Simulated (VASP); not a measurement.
Set up this calculation in VASP 6.6.1, as the native input.

```
Task                   : single point
Functional             : PBE
Potentials or basis    : VASP PAW PBE potentials, release 64 (Sn_d, Se)
Cutoff                 : 520 eV
k mesh                 : 2 × 4 × 4
Occupations            : gaussian, width 0.1 eV
Spin                   : no spin polarisation
Dipole correction      : no
Further INCAR settings : ALGO = Normal; EDIFF = 1e-06; NBANDS = 50
```

The structure of SnSe lies in POSCAR:

```
SnSe
1.0
   11.5699996900      0.0000000000      0.0000000000
    0.0000000000      4.1900000600      0.0000000000
    0.0000000000      0.0000000000      4.4600000400
Sn Se
4 4
Direct
    0.1180000000      0.2500000000      0.1029999900
    0.8820000000      0.7500000000      0.8970000100
    0.3820000000      0.7500000000      0.6029999900
    0.6180000000      0.2500000000      0.3970000100
    0.8550000200      0.2500000000      0.4789999900
    0.1449999800      0.7500000000      0.5210000100
    0.6449999800      0.7500000000      0.9789999900
    0.3550000200      0.2500000000      0.0210000100
```

These files were run (other wordings do the same):

INCAR

```
SYSTEM = SnSe
PREC = Accurate ; ENCUT = 520
EDIFF = 1E-6 ; ISMEAR = 0
SIGMA = 0.1 ; LREAL = .FALSE.
LASPH = .TRUE. ; NELM = 60
ALGO = Normal ; ISIF = 2
LWAVE = .FALSE. ; LCHARG = .FALSE.
GGA = PE ; NBANDS = 50
```

KPOINTS

```
regular mesh
0
G
  2 4 4
  0 0 0
```

Potentials or basis: VASP PAW PBE potentials, release 64 (Sn_d, Se).

Run with:

```bash
$ cat potpaw_PBE.64/Sn_d/POTCAR potpaw_PBE.64/Se/POTCAR > POTCAR
$ mpirun -np 1 vasp_std > vasp.out
```

Results of the run:

```
Pressure               : 1.3 GPa
Largest force          : 0.070 eV/Å
Band gap on the k mesh : 0.92 eV (least direct gap 1.16 eV)
```

Caveat: spin-orbit coupling is left out, which moves the levels of the heavy elements.

Wall time 3 min on 1 thread of Intel(R) Xeon(R) Platinum 8259CL CPU @ 2.50GHz (Skylake/Cascade Lake), on a shared host, peak memory 0.39 GiB.
